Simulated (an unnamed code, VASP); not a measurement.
## Two plane-wave programs on FeIBr

POSCAR

```
FeIBr
1.0
    3.7341909416      0.0000000000      0.0000000000
   -1.8670954708      3.2339042180      0.0000000000
    0.0000000000      0.0000000000     30.0400842064
Fe Br I
1 1 1
Direct
    0.0000000000      0.0000000000      0.3006199479
    0.3333333333      0.6666666667      0.3450613275
    0.6666666667      0.3333333333      0.2531178029
```

INCAR.step1

```
  ALGO = Normal
  DIPOL = 0.5 0.5 0.300
  EDIFF = 1E-4
  ENCUT = 520
  GGA = PE
  IDIPOL = 3
  ISMEAR = 0
  LASPH = True
  LCHARG = False
  LDIPOL = True
  LREAL = False
  LWAVE = True
  NBANDS = 18
  NELM = 80
  PREC = Accurate
  SIGMA = 0.01
```

File INCAR.step2:

```
  ALGO = Normal
  DIPOL = 0.5 0.5 0.300
  EDIFF = 1E-6
  ENCUT = 520
  IDIPOL = 3
  ISIF = 2
  ISMEAR = 0
  ISTART = 1
  LASPH = True
  LCHARG = False
  LDIPOL = True
  LMIXTAU = True
  LREAL = False
  LWAVE = False
  METAGGA = R2SCAN
  NBANDS = 18
  NELM = 80
  PREC = Accurate
  SIGMA = 0.01
```

KPOINTS

```
k-points
0
Gamma
  12 12 1
```

Input for the unnamed code:

```yaml
crystal:
  lattice:
    - [3.7341909416, 0.0, 0.0]
    - [-1.8670954708, 3.233904218, 0.0]
    - [0.0, 0.0, 30.0400842064]
  atoms:
    - { symbol: Fe, position: [0.0, 0.0, 0.3006199479] }
    - { symbol: Br, position: [0.3333333333, 0.6666666667, 0.3450613275] }
    - { symbol: I, position: [0.6666666667, 0.3333333333, 0.2531178029] }
  periodic: [true, true, false]
kpoints:
  mp_grid: { grid: [12, 12, 1] }
  band_path:
    path:
      - [0.0, 0.0, 0.0]
      - [0.5, 0.0, 0.0]
      - [0.3333333333, 0.3333333333, 0.0]
      - [-0.010417, 0.25, 0.0]
      - [0.255208, 0.255208, 0.0]
    npoints: 1
hamiltonian:
  xc: r2scan
scf:
  occupations: { method: fixed }
  n_extra_bands: 4
output:
  forces: true
  stress: true
  eigenvalues: true
```

Alike in both runs: task single point; functional r2SCAN; k mesh 12 × 12 × 1; no spin polarisation.

|  | VASP | unnamed code |
| --- | --- | --- |
| version | VASP 6.6.1 | unnamed code |
| potentials or method | VASP PAW PBE potentials, release 64 (Fe, Br, I) | plane waves, PAW |
| plane-wave cutoff (eV) | 520 | 500 |
| occupations | gaussian, width 0.01 eV | fixed |
| valence electrons in the cell | 22 | 40 |

The unnamed code gave:

```
gap on the k mesh at the Fermi level (eV) : 1.49
rms of the force components (eV/Å)        : 0.000
```

**Question.** What did VASP give for the same quantities?

**Answer.** gap on the k mesh at the Fermi level (eV): 1.47; rms of the force components (eV/Å): 0.007.

VASP's potentials were made for PBE, not for r2SCAN. Atom by atom the forces differ by 0.007 eV/Å (rms over components). VASP's potentials hold 22 valence electrons a cell and the unnamed code's 40, so a difference there can come from the potentials and not from the codes.

Spin-orbit coupling is off throughout.

Run times:

- unnamed code: 29 s of wall time on 4 threads of an Arm Neoverse N1, started by `dft run input.yaml --threads 4 --pin off --max-ram 5529MiB --backend cpu --events-out ev --progress --plain --runs-dir out`.

Each time is that of a single run on a host shared with other jobs, which can slow it. A run may also have computed things that aren't shown. The unnamed code was a development build.
